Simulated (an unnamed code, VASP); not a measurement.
# Two plane-wave programs on Ta32F

The input INCAR:

```
SYSTEM = Ta32F
PREC     = Accurate       ! precision mode
ENCUT    = 520            ! plane-wave cutoff, eV
EDIFF    = 1E-6           ! SCF threshold, eV
ISMEAR   = 1              ! smearing method
SIGMA    = 0.1            ! smearing width, eV
LREAL    = Auto         
LASPH    = .True.         ! aspherical terms in the spheres
NELM     = 80             ! most SCF steps
ALGO     = Normal         ! electronic algorithm
ISIF     = 2              ! what is computed and relaxed
LWAVE    = .False.        ! write WAVECAR
LCHARG   = .True.         ! write CHGCAR
GGA      = PE             ! functional
LELF     = .True.         ! ELF
LVHAR    = .True.       
NBANDS   = 202            ! bands
LUSENCCL = .False.
```

File KPOINTS:

```
regular mesh
0
Gamma
  2 2 2
  0 0 0
```

Contents of POSCAR:

```
Ta32F
1.0
    0.0000000000      6.6414755500      6.6414755500
    6.6414755500      0.0000000000      6.6414755500
    6.6414755500      6.6414755500      0.0000000000
Ta F
32 1
Direct
    0.0015124100     -0.0006714800      0.0008971300
    0.1257999000      0.1241076900      0.1254968800
    0.2516601200      0.2448279600      0.2462462300
    0.4024337600      0.3474357600      0.3490047700
   -0.0041825400      0.0074241200      0.5020571500
    0.1273822500      0.1251557500      0.6238720900
    0.2504520500      0.2414052800      0.7589288300
    0.3736283200      0.3762089200      0.8751246600
   -0.0042344900      0.5006136600      0.0090103100
    0.1272214800      0.6226595300      0.1266627000
    0.2503175200      0.7574867100      0.2428926000
    0.3735464600      0.8737681500      0.3777652900
   -0.0076608500      0.4995496800      0.5008202100
    0.0984435900      0.6513258200      0.6530071700
    0.2492144100      0.7540796600      0.7555123100
    0.3750889400      0.8747934000      0.8761951700
    0.4994047800     -0.0005527800      0.0008019800
    0.6332943200      0.1166546800      0.1178722900
    0.7585120200      0.2447850400      0.2462003100
    0.8750877600      0.3747268600      0.3762226400
    0.5050965100     -0.0086316000      0.4996087900
    0.6246244100      0.1252455000      0.6239788200
    0.7503846400      0.2505006900      0.7497297400
    0.8760714800      0.3763390600      0.8751931300
    0.5050101600      0.4982234600     -0.0071396100
    0.6247116600      0.6225088600      0.1265710300
    0.7505361900      0.7483844500      0.2518722100
    0.8762015800      0.8736821700      0.3775964600
    0.5084316700      0.4993781900      0.5009775300
    0.6257179700      0.6241469800      0.6255014000
    0.7423604400      0.7540757100      0.7554506600
    0.8675225900      0.8823445400      0.8836794400
    0.2501318700      0.4998230400      0.5006278500
```

Input for the unnamed code:

```yaml
crystal:
  lattice:
    - [0.0, 6.64147555, 6.64147555]
    - [6.64147555, 0.0, 6.64147555]
    - [6.64147555, 6.64147555, 0.0]
  atoms:
    - { symbol: Ta, position: [0.00151241, -0.00067148, 0.00089713] }
    - { symbol: Ta, position: [0.1257999, 0.12410769, 0.12549688] }
    - { symbol: Ta, position: [0.25166012, 0.24482796, 0.24624623] }
    - { symbol: Ta, position: [0.40243376, 0.34743576, 0.34900477] }
    - { symbol: Ta, position: [-0.00418254, 0.00742412, 0.50205715] }
    - { symbol: Ta, position: [0.12738225, 0.12515575, 0.62387209] }
    - { symbol: Ta, position: [0.25045205, 0.24140528, 0.75892883] }
    - { symbol: Ta, position: [0.37362832, 0.37620892, 0.87512466] }
    - { symbol: Ta, position: [-0.00423449, 0.50061366, 0.00901031] }
    - { symbol: Ta, position: [0.12722148, 0.62265953, 0.1266627] }
    - { symbol: Ta, position: [0.25031752, 0.75748671, 0.2428926] }
    - { symbol: Ta, position: [0.37354646, 0.87376815, 0.37776529] }
    - { symbol: Ta, position: [-0.00766085, 0.49954968, 0.50082021] }
    - { symbol: Ta, position: [0.09844359, 0.65132582, 0.65300717] }
    - { symbol: Ta, position: [0.24921441, 0.75407966, 0.75551231] }
    - { symbol: Ta, position: [0.37508894, 0.8747934, 0.87619517] }
    - { symbol: Ta, position: [0.49940478, -0.00055278, 0.00080198] }
    - { symbol: Ta, position: [0.63329432, 0.11665468, 0.11787229] }
    - { symbol: Ta, position: [0.75851202, 0.24478504, 0.24620031] }
    - { symbol: Ta, position: [0.87508776, 0.37472686, 0.37622264] }
    - { symbol: Ta, position: [0.50509651, -0.0086316, 0.49960879] }
    - { symbol: Ta, position: [0.62462441, 0.1252455, 0.62397882] }
    - { symbol: Ta, position: [0.75038464, 0.25050069, 0.74972974] }
    - { symbol: Ta, position: [0.87607148, 0.37633906, 0.87519313] }
    - { symbol: Ta, position: [0.50501016, 0.49822346, -0.00713961] }
    - { symbol: Ta, position: [0.62471166, 0.62250886, 0.12657103] }
    - { symbol: Ta, position: [0.75053619, 0.74838445, 0.25187221] }
    - { symbol: Ta, position: [0.87620158, 0.87368217, 0.37759646] }
    - { symbol: Ta, position: [0.50843167, 0.49937819, 0.50097753] }
    - { symbol: Ta, position: [0.62571797, 0.62414698, 0.6255014] }
    - { symbol: Ta, position: [0.74236044, 0.75407571, 0.75545066] }
    - { symbol: Ta, position: [0.86752259, 0.88234454, 0.88367944] }
    - { symbol: F, position: [0.25013187, 0.49982304, 0.50062785] }
basis:
  ecutwfc: 420
  xc_grid: 2
hamiltonian:
  xc: pbe
  pseudopotentials: { kind: paw, paw: { folder: soft_1 } }
kpoints:
  mp_grid: { grid: [2, 2, 2] }
scf:
  occupations: { method: methfessel_paxton, width: 0.1 }
  max_iter: 140
output:
  forces: true
  eigenvalues: true
checkpoint:
  write: "../q0.end.mesh.run"
  compress: false
  write_wavefunctions: false
  write_every: 100000
```

Alike in both runs: task single point; functional PBE; k mesh 2 × 2 × 2; occupations methfessel-paxton of order 1, width 0.1 eV; no spin polarisation.

|  | VASP | unnamed code |
| --- | --- | --- |
| version | VASP 6.6.1 | unnamed code |
| potentials or method | VASP PAW PBE potentials, release 64 (Ta_pv, F) | plane-wave PAW DFT |
| plane-wave cutoff (eV) | 520 | 420 |
| valence electrons in the cell | 359 | 423 |

```csv
,VASP,unnamed code,unnamed code less VASP
rms of the force components (eV/Å),0.227,0.221,-0.0062
```

Atom by atom the forces differ by 0.008 eV/Å (rms over components). VASP's potentials hold 359 valence electrons a cell and the unnamed code's 423, so a difference there can come from the potentials and not from the codes.

The k mesh is coarse, so the values compare programs but aren't converged. Neither program's run includes spin-orbit coupling.

Run times:

- unnamed code: 8 s of wall time on 1 NVIDIA H100 GPU, with 2 threads of an AMD EPYC 7R13 (Zen 3).

Each run was timed once on a shared host, so it is rough. A time includes anything else that the run computed. The unnamed code was a development build.
